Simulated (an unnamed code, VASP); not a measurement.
## Two plane-wave programs on Na

```
Na
1.0
     3.57865    0.00000    0.00000
    -1.78933    3.09920    0.00000
     0.00000    0.00000    6.46170
Na
2
Direct
  0.33333 0.66667 0.25000
  0.66667 0.33333 0.75000
```

Change from the starting cell: strain -0.050 along x and y, +0.050 along z, atoms carried along.

Alike in both runs: task single point; functional r2SCAN; k mesh 12 × 12 × 8; occupations gaussian, width 0.15 eV; no spin polarisation.

```csv
,VASP,unnamed code
version,VASP 6.6.1,unnamed code
potentials or method,"VASP PAW PBE potentials, release 64 (Na_pv)","scalar-relativistic, plane waves, PAW"
plane-wave cutoff (eV),520,500
valence electrons in the cell,14,18
```

|  | VASP | unnamed code | unnamed code less VASP |
| --- | --- | --- | --- |
| gap on the k mesh at the Fermi level (eV) | none | none | - |
| pressure (GPa) | 0.4 | 0.5 | +0.04 |
| traceless stress, the component that is largest in VASP (GPa) | -1.28 | -1.16 | +0.115 |

VASP's potentials were made for PBE, not for r2SCAN. A gap of «none» marks a metal or a gap that the smearing closes. VASP's potentials hold 14 valence electrons a cell and the unnamed code's 18, so a difference there can come from the potentials and not from the codes.

How long it took:

- unnamed code: 12 s of wall time on 1 thread of an Arm Neoverse V1, started by `dft run input.yaml --threads 1 --pin off --max-ram 2560MiB --backend cpu --events-out ev --progress --plain --runs-dir out`.

Each run was timed once on a shared host, so it is rough. A time includes anything else that the run computed. The unnamed code was a development build. These times show the scale of the cost.
